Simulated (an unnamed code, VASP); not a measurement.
## Two plane-wave programs on Hf2Si

```
Hf Si
1.0
    -3.25584    3.26711    2.58180
     3.26967   -3.30366    2.64569
     3.22887    3.27669   -2.62815
Hf Si
4 2
Direct
  0.83758 0.64776 0.50120
  0.34445 0.83546 0.18105
  0.16116 0.34470 0.49634
  0.64501 0.15856 0.80486
  0.76100 0.76283 0.01355
  0.25702 0.25213 0.99144
```

Change from the starting cell: kmesh displaced: [6, 6, 4] Gamma-centred.

Alike in both runs: task single point; functional r2SCAN; k mesh 6 × 6 × 4; occupations gaussian, width 0.1 eV; no spin polarisation.

|  | VASP | unnamed code |
| --- | --- | --- |
| version | VASP 6.6.1 | unnamed code |
| potentials or method | VASP PAW PBE potentials, release 64 (Hf_pv, Si), cutoff 520 eV | scalar-relativistic, plane waves, PAW |
| valence electrons in the cell | 48 | 112 |

VASP gave:

| Quantity | Value |
| --- | --- |
| gap on the k mesh at the Fermi level (eV) | none |
| pressure (GPa) | -0.1 |
| traceless stress, the component that is largest in VASP (GPa) | 3.02 |
| rms of the force components (eV/Å) | 0.412 |

**Question.** What did the unnamed code give for the same quantities?

**Answer.** gap on the k mesh at the Fermi level (eV): none; pressure (GPa): 0.5; traceless stress, the component that is largest in VASP (GPa): 3.01; rms of the force components (eV/Å): 0.413.

VASP's potentials were made for PBE, not for r2SCAN. Atom by atom the forces differ by 0.005 eV/Å (rms over components). A gap of «none» marks a metal or a gap that the smearing closes. With one functional, cell and mesh, what is left measures potentials, basis and numerics. VASP's potentials hold 48 valence electrons a cell and the unnamed code's 112, so a difference there can come from the potentials and not from the codes.

Spin-orbit coupling is off throughout.

Run times:

- unnamed code: 108 s of wall time on 1 thread of a virtual AMD Turin (Zen 5), started by `dft run input.yaml --threads 1 --pin off --max-ram 2560MiB --backend cpu --events-out ev --progress --plain --runs-dir out`.

Each time is that of a single run on a shared host, so it is rough. A time includes anything else that the run computed. The unnamed code was a development build. These times show the scale of the cost.
